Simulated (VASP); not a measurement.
# AlCo (CsCl type) (Pm-3m) in VASP: notebook

AlCo (CsCl type) is run at these levels: PBE; tasks: relaxation of cell and atoms.

All numbers are computed with VASP 6.6.1; they aren't measurements. Logs are shortened: lines on timing, memory, paths and dates and some standing lists are left out, and cuts for length are marked.

**1. The cell of the first run**

Symmetry: Pm-3m, No. 221, cubic system. Conventional cell: a = 2.749 Å, b = 2.749 Å, c = 2.749 Å, α = 90.00°, β = 90.00°, γ = 90.00°. Within 3.1 Å of Co (site symmetry m-3m) lie 8 Al at 2.38 Å and 6 Co at 2.75 Å. Al (site symmetry m-3m) has 8 Co at 2.38 Å and 6 Al at 2.75 Å within 3.1 Å.

**2. Relaxation of cell and atoms, PBE, target pressure 25 GPa, at which the enthalpy is minimised**

INCAR

```
SYSTEM = AlCo
ALGO = Normal
EDIFF = 1E-6
EDIFFG = -0.005
ENCUT = 600
GGA = PE
IBRION = 2
ISIF = 3
ISMEAR = -1
LASPH = .TRUE.
LCHARG = .FALSE.
LREAL = .FALSE.
LWAVE = .FALSE.
NELM = 80
NSW = 32
PREC = Accurate
PSTRESS = 250.0
SIGMA = 0.08
```

KPOINTS

```
k-points
0
G
  14 14 14
  0 0 0
```

POSCAR

```
AlCo
1.0
    2.7492902959      0.0000000000      0.0000000000
    0.0000000000      2.7492902959      0.0000000000
    0.0000000000      0.0000000000      2.7492902959
Co Al
1 1
Direct
    0.0000000000      0.0000000000      0.0000000000
    0.5000000000      0.5000000000      0.5000000000
```

Potentials or basis: VASP PAW PBE potentials, release 64 (Co, Al).

Started as:

```bash
cat potpaw_PBE.64/Co/POTCAR potpaw_PBE.64/Al/POTCAR > POTCAR
mpirun -np 1 vasp_std > vasp.out
```

OUTCAR:

```text
SYSTEM = AlCo
   EDIFF = 1E-6
   EDIFFG = -0.005
   ENCUT = 600
   GGA = PE
   IBRION = 2
   ISIF = 3
   ISMEAR = -1
   LASPH = .TRUE.
   LREAL = .FALSE.
   NELM = 80
   NSW = 32
   PREC = Accurate
   PSTRESS = 250.0

 ion  position               nearest neighbor table
   1  0.000  0.000  0.000-   2 2.38   2 2.38   2 2.38   2 2.38   2 2.38   2 2.38   2 2.38   2 2.38

   2  0.500  0.500  0.500-   1 2.38   1 2.38   1 2.38   1 2.38   1 2.38   1 2.38   1 2.38   1 2.38

  LATTYP: Found a simple cubic cell.
 ALAT       =     2.7492902959

  Lattice vectors:

 A1 = (   2.7492902959,   0.0000000000,   0.0000000000)
 A2 = (   0.0000000000,   2.7492902959,   0.0000000000)
 A3 = (   0.0000000000,   0.0000000000,   2.7492902959)

Analysis of symmetry for initial positions (statically):
=====================================================================
 Subroutine PRICEL returns:
 Original cell was already a primitive cell.

 Routine SETGRP: Setting up the symmetry group for a
 simple cubic supercell.

 Subroutine GETGRP returns: Found 48 space group operations
 (whereof 48 operations were pure point group operations)
 out of a pool of 48 trial point group operations.

The static configuration has the point symmetry O_h .

Analysis of symmetry for dynamics (positions and initial velocities):
=====================================================================
 Subroutine PRICEL returns:
 Original cell was already a primitive cell.

 Routine SETGRP: Setting up the symmetry group for a
 simple cubic supercell.

 Subroutine GETGRP returns: Found 48 space group operations
 (whereof 48 operations were pure point group operations)
 out of a pool of 48 trial point group operations.

The dynamic configuration has the point symmetry O_h .

 Subroutine INISYM returns: Found 48 space group operations
 (whereof 48 operations are pure point group operations),
 and found     1 'primitive' translations

----------------------------------------------------------------------------------------

                                     Primitive cell

  volume of cell :      20.7808

  direct lattice vectors                    reciprocal lattice vectors
     2.749290296  0.000000000  0.000000000     0.363730233  0.000000000  0.000000000
     0.000000000  2.749290296  0.000000000     0.000000000  0.363730233  0.000000000
     0.000000000  0.000000000  2.749290296     0.000000000  0.000000000  0.363730233

  length of vectors
     2.749290296  2.749290296  2.749290296     0.363730233  0.363730233  0.363730233

  position of ions in fractional coordinates (direct lattice)
     0.000000000  0.000000000  0.000000000
     0.500000000  0.500000000  0.500000000

  ion indices of the primitive-cell ions
   primitive index   ion index
                 1           1
                 2           2

----------------------------------------------------------------------------------------

 KPOINTS: k-points

Automatic generation of k-mesh.
 Grid dimensions read from file:
 generate k-points for:   14   14   14

 Generating k-lattice:

  Cartesian coordinates                     Fractional coordinates (reciprocal lattice)
     0.025980731  0.000000000  0.000000000     0.071428571  0.000000000  0.000000000
     0.000000000  0.025980731  0.000000000     0.000000000  0.071428571  0.000000000
     0.000000000  0.000000000  0.025980731     0.000000000  0.000000000  0.071428571

  Length of vectors
     0.025980731  0.025980731  0.025980731

  Shift w.r.t. Gamma in fractional coordinates (k-lattice)
     0.000000000  0.000000000  0.000000000

 Subroutine IBZKPT returns following result:
 ===========================================

 Found    120 irreducible k-points:

 Following reciprocal coordinates:
            Coordinates               Weight
  0.000000  0.000000  0.000000      1.000000
  0.071429  0.000000  0.000000      6.000000
  0.142857  0.000000  0.000000      6.000000
  0.214286  0.000000  0.000000      6.000000
  0.285714  0.000000  0.000000      6.000000
  0.357143  0.000000  0.000000      6.000000
[... 16 lines left out ...]
  0.285714  0.214286  0.000000     24.000000
  0.357143  0.214286  0.000000     24.000000
 [... further k-points ...]
   k-points           NKPTS =    120   k-points in BZ     NKDIM =    120   number of bands    NBANDS=     10
   number of dos      NEDOS =    301   number of ions     NIONS =      2
   total plane-waves  NPLWV =  13824
   dimension x,y,z NGX =    24 NGY =   24 NGZ =   24
   dimension x,y,z NGXF=    48 NGYF=   48 NGZF=   48
   ions per type =               1   1
   NGX,Y,Z   is equivalent  to a cutoff of  14.51, 14.51, 14.51 a.u.
   NGXF,Y,Z  is equivalent  to a cutoff of  29.02, 29.02, 29.02 a.u.
 SYSTEM =  AlCo
   PREC   = accura    normal or accurate (medium, high low for compatibility)
   ISTART =      0    job   : 0-new  1-cont  2-samecut
   ICHARG =      2    charge: 1-file 2-atom 10-const
   ISPIN  =      1    spin polarized calculation?
   LNONCOLLINEAR =      F non collinear calculations
   LSORBIT =      F    spin-orbit coupling
   LASPH  =      T    aspherical Exc in radial PAW
   ENCUT  =  600.0 eV  44.10 Ry    6.64 a.u.   5.49  5.49  5.49*2*pi/ulx,y,z
   NELM   =     80;   NELMIN=  2; NELMDL= -5     # of ELM steps
   EDIFF  = 0.1E-05   stopping-criterion for ELM
   LREAL  =      F    real-space projection
   EDIFFG = -.5E-02   stopping-criterion for IOM
   NSW    =     32    number of steps for IOM
   IBRION =      2    ionic relax: 0-MD 1-quasi-New 2-CG
   NFREE  =      1    steps in history (QN), initial steepest desc. (CG)
   ISIF   =      3    stress and relaxation
   ISYM   =      2    0-nonsym 1-usesym 2-fastsym
   POTIM  = 0.5000    time-step for ionic-motion
   TEBEG  =    0.0;   TEEND  =   0.0 temperature during run
   PSTRESS=  250.0 pullay stress
   NELECT =      12.0000    total number of electrons
   NUPDOWN=      -1.0000    fix difference up-down
   EMIN   =  10.00;   EMAX   =-10.00  energy-range for DOS
   EFERMI =   0.00;   METHOD = LEGACY
   ISMEAR =    -1;   SIGMA  =   0.08  broadening in eV -4-tet -1-fermi 0-gaus
   EFERMI_NEDOS =   21; number of points for ismear=-14 and -15
   IALGO  =     38    algorithm
   IMIX   =      4    mixing-type and parameters
     AMIX     =   0.40;   BMIX     =  1.00
     AMIX_MAG =   1.60;   BMIX_MAG =  1.00
  volume/ion in A,a.u.               =      10.39        70.12
  Fermi-wavevector in a.u.,A,eV,Ry     =   1.363268  2.576203 25.286431  1.858500
  Thomas-Fermi vector in A             =   2.489686
   LORBIT       =      0    0 simple, 1 ext, 2 COOP (PROOUT), +10 PAW based schemes
   GGA     = PE    functional components
   LHFCALC =     F    Hartree Fock is set to
   AEXX    =    0.0000 exact exchange contribution
   IVDW    =     0    specifies the selected vdW correction
   LEPSILON=     F    determine dielectric tensor
   LRPA    =     F    only Hartree local field effects (RPA)
 conjugate gradient relaxation of ions
 non-spin polarized calculation
  energy-cutoff  :      600.00
  volume of cell :       20.78
 maximum number of plane-waves:       739
 NGX is ok and might be reduce to    24

--------------------------------------- Ionic step        1  -------------------------------------------

 number of electron      12.0000002 magnetization

 Free energy of the ion-electron system (eV)
  ---------------------------------------------------
  ext. energy  EPLUGINS =         0.00000000
  ---------------------------------------------------
  free energy    TOTEN  =       -11.82740544 eV

  energy without entropy =      -11.81280899  energy(sigma->0) =      -11.82010721

------------------------ aborting loop because EDIFF is reached ----------------------------------------

  FORCE on cell =-STRESS in cart. coord.  units (eV):
  Direction    XX          YY          ZZ          XY          YZ          ZX
  --------------------------------------------------------------------------------------
  -------------------------------------------------------------------------------------
  Total        3.2307811      3.2307811      3.2307811     -0.0000000      0.0000000     -0.0000000
  in kB      249.0900147    249.0900147    249.0900147     -0.0000000      0.0000000     -0.0000000
  external PRESSURE =      -0.9099853 kB  Pullay stress =     250.0000000 kB
[... 61 lines left out ...]
  enthalpy is  TOTEN    =        -8.5848284662 eV   P V=        3.2398152145

--------------------------------------- Ionic step        3  -------------------------------------------

 number of electron      12.0000002 magnetization

 Free energy of the ion-electron system (eV)
  ---------------------------------------------------
  ext. energy  EPLUGINS =         0.00000000
  ---------------------------------------------------
  free energy    TOTEN  =       -11.82514173 eV

  energy without entropy =      -11.81056510  energy(sigma->0) =      -11.81785341

 E-fermi :  12.0976     XC(G=0): -12.8043

 val. band max:       12.0886043566   @ k =   0.4286   0.4286   0.0714
 cond. band min:      12.1005758877   @ k =   0.5000   0.3571   0.0000
 fundamental gap:      0.0119715311
 Fermi energy:        12.0976416092

 k-point     1 :       0.0000    0.0000    0.0000
  band No.  band energies     occupation
      1       0.2753      2.00000
      2       8.6202      2.00000
      3       8.6202      2.00000
      4      11.1259      1.99999
      5      11.1259      1.99999
      6      11.1259      1.99999
      7      18.6504      0.00000
      8      18.6504      0.00000
      9      18.6504      0.00000
     10      21.3011      0.00000
[... 287 lines left out ...]
 k-point    24 :       0.3571    0.2143    0.0000
  band No.  band energies     occupation
      1       3.5971      2.00000
      2       7.6167      2.00000
      3       9.1850      2.00000
      4       9.9697      2.00000
      5      10.3613      2.00000
      6      10.8401      2.00000
      7      12.9060      0.00008
      8      17.0758      0.00000
      9      21.0169      0.00000
     10      22.7916      0.00000

 [... further k-points ...]

------------------------ aborting loop because EDIFF is reached ----------------------------------------

  FORCE on cell =-STRESS in cart. coord.  units (eV):
  Direction    XX          YY          ZZ          XY          YZ          ZX
  --------------------------------------------------------------------------------------
  -------------------------------------------------------------------------------------
  Total        3.2447595      3.2447595      3.2447595      0.0000000     -0.0000000      0.0000000
  in kB      250.3430849    250.3430849    250.3430849      0.0000000     -0.0000000      0.0000000
  external PRESSURE =       0.3430849 kB  Pullay stress =     250.0000000 kB
[... 17 lines left out ...]
  FREE ENERGIE OF THE ION-ELECTRON SYSTEM (eV)
  ---------------------------------------------------
  free  energy   TOTEN  =       -11.8251417256 eV

  energy  without entropy=      -11.8105650954  energy(sigma->0) =      -11.81785341

  enthalpy is  TOTEN    =        -8.5848290727 eV   P V=        3.2403126529

 reached required accuracy - stopping structural energy minimisation
```

Run time: 20 s. Hardware: 1 thread of Intel Xeon 6975P-C (Granite Rapids), shared host; peak memory 0.16 GiB.

What came out:

- Free energy: -11.8251 eV
- Relaxed volume: 10.38 Å³/atom
- Relaxed cell: a = 2.749 Å, b = 2.749 Å, c = 2.749 Å, α = 90.00°, β = 90.00°, γ = 90.00°
- Space group after relaxing (to 0.1 Å): Pm-3m (No. 221)
- Energy change on relaxing (the run minimises the enthalpy): +1.1 meV/atom
- Ionic steps: 3
- Pressure after relaxing: 25.0 GPa
- Band gap on the k mesh: zero (bands 6 and 7 overlap by 2.66 eV)

The path:
| step | energy change (eV) | largest force (eV/Å) | pressure (GPa) | volume (Å³) |
| --- | --- | --- | --- | --- |
| 1 | 0.0000 | 0.0000 | 24.91 | 20.78 |
| 2 | 0.0028 | 0.0000 | 25.08 | 20.76 |
| 3 | 0.0023 | 0.0000 | 25.03 | 20.77 |

Final structure:
```
Co Al
1.0
     2.74865    0.00000    0.00000
     0.00000    2.74865    0.00000
     0.00000    0.00000    2.74865
Co Al
1 1
Direct
  0.00000 0.00000 0.00000
  0.50000 0.50000 0.50000
```

Caveat: the cell is relaxed towards a set pressure, so the run minimises the enthalpy, not the energy; the run has no spin polarisation.

(Part 1 of 2 ends here.)
